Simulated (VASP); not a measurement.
Input of a VASP 6.6.1 run:

Contents of INCAR:

```
SYSTEM = CaB6
  PREC = Accurate
  ENCUT = 500
  EDIFF = 1E-6
  ISMEAR = 0
  SIGMA = 0.01
  LREAL = .False.
  LASPH = .True.
  NELM = 120
  ALGO = Normal
  ISIF = 2
  LWAVE = .False.
  LCHARG = .True.
  LELF = .True.
  LVHAR = .True.
  NBANDS = 23
  GGA_COMPAT = .False.
```

The input KPOINTS:

```
Automatic mesh
0
Gamma
  10 10 10
  0 0 0
```

The input POSCAR:

```
CaB6
1.0
    4.0885278280      0.0000000000      0.0000000000
    0.0000000000      4.0885278280      0.0000000000
    0.0000000000      0.0000000000      4.0885278280
Ca B
1 6
Direct
    0.5000000000      0.5000000000      0.5000000000
    0.0000000000      0.0000000000      0.2983406782
    0.0000000000      0.0000000000      0.7016593218
    0.2983406782      0.0000000000      0.0000000000
    0.7016593218      0.0000000000      0.0000000000
    0.0000000000      0.2983406782      0.0000000000
    0.0000000000      0.7016593218      0.0000000000
```

Potentials or basis: VASP PAW LDA potentials, release 64 (Ca_sv, B).

The run is started by

```bash
$ cat potpaw_LDA.64/Ca_sv/POTCAR potpaw_LDA.64/B/POTCAR > POTCAR
$ mpirun -np 1 vasp_std > vasp.out
```

**Question.** What does it give for the band gap on the k mesh?

**Answer.** 0.09 eV.

**Question.** Estimate the largest force.

**Answer.** 0.022 eV/Å.

Forces in eV/Å, atoms in the order of the input:
```
Ca   0.000  0.000  0.000
B    0.000  0.000  0.022
B    0.000  0.000 -0.022
B    0.022  0.000  0.000
B   -0.022  0.000  0.000
B    0.000  0.022  0.000
B    0.000 -0.022  0.000
```

**Measured values to compare with.**

From “Bulk Band Gaps in Divalent Hexaborides”, 2001, arxiv:cond-mat/0107429, for a bulk crystal of CaB6: band gap 1.15 eV.

Measured gap of CaB6: 1.15 eV (“Bulk Band Gaps in Divalent Hexaborides”, 2001, arxiv:cond-mat/0107429). This calculation gives 0.09 eV (-1.06 eV). So large a miss can be the level of theory's own, or it may mean another phase, state or a wrong row. The value is that of LDA on a finite k mesh, which can miss the band edges, without temperature or zero-point motion. Semilocal functionals fall short of measured gaps as a rule.

The LDA single point behind this (7 atoms in its input) took 52 s (wall time) on one MPI rank of Intel Xeon (Emerald Rapids). The host was shared, so the time is rough.
